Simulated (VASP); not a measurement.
Wanted: the native input for a VASP 6.6.1 run.

| Quantity | Value |
| --- | --- |
| Task | electric field gradients |
| Functional | PBE |
| Potentials or basis | VASP PAW PBE potentials, release 64 (V_sv) |
| Cutoff | 520 eV |
| k mesh | 16 × 16 × 16 |
| Occupations | fermi-dirac, width 0.05 eV |
| Spin | collinear spin, ferromagnetic start |
| Starting moments | [1.5] μB |
| Dipole correction | no |
| Further INCAR settings | ALGO = Normal; EDIFF = 1e-08; NBANDS = 16 |

The structure of V lies in POSCAR:

```
V
1.0
    0.0000000000      1.8628751499      1.8628751499
    1.8628751499      0.0000000000      1.8628751499
    1.8628751499      1.8628751499      0.0000000000
V
1
Direct
    0.0000000000      0.0000000000      0.0000000000
```

This isn't the form of V at room conditions, which is bcc.

The input as run:

INCAR

```
SYSTEM = V
ALGO = Normal
EDIFF = 1E-8
ENCUT = 520
GGA = PE
ISIF = 2
ISMEAR = -1
ISPIN = 2
LASPH = .True.
LCHARG = .False.
LEFG = .True.
LMAXMIX = 4
LORBIT = 11
LREAL = .False.
LWAVE = .False.
MAGMOM = 1.5
NBANDS = 16
NELM = 150
PREC = Accurate
SIGMA = 0.05
```

KPOINTS

```
k-points
0
Gamma
  16 16 16
  0 0 0
```

Potentials or basis: VASP PAW PBE potentials, release 64 (V_sv).

Run with:

```bash
$ cat potpaw_PBE.64/V_sv/POTCAR > POTCAR
$ mpirun -np 1 vasp_std > vasp.out
```

Results of the run:

```yaml
Pressure: 14.9 GPa
Net_moment: 0.00 μB per cell
Largest_electric_field_gradient_by_atom: under 0.05 V/Å² on every atom
Valence_electrons_inside_the_program's_atomic_spheres: V 11.72
```

Caveat: the cell stands under pressure; the moments typed at the start vanished in this run.

Run time: 31 s on 1 thread of Intel(R) Xeon(R) 6975P-C (Granite Rapids), with other jobs on the host, peak memory 0.16 GiB.
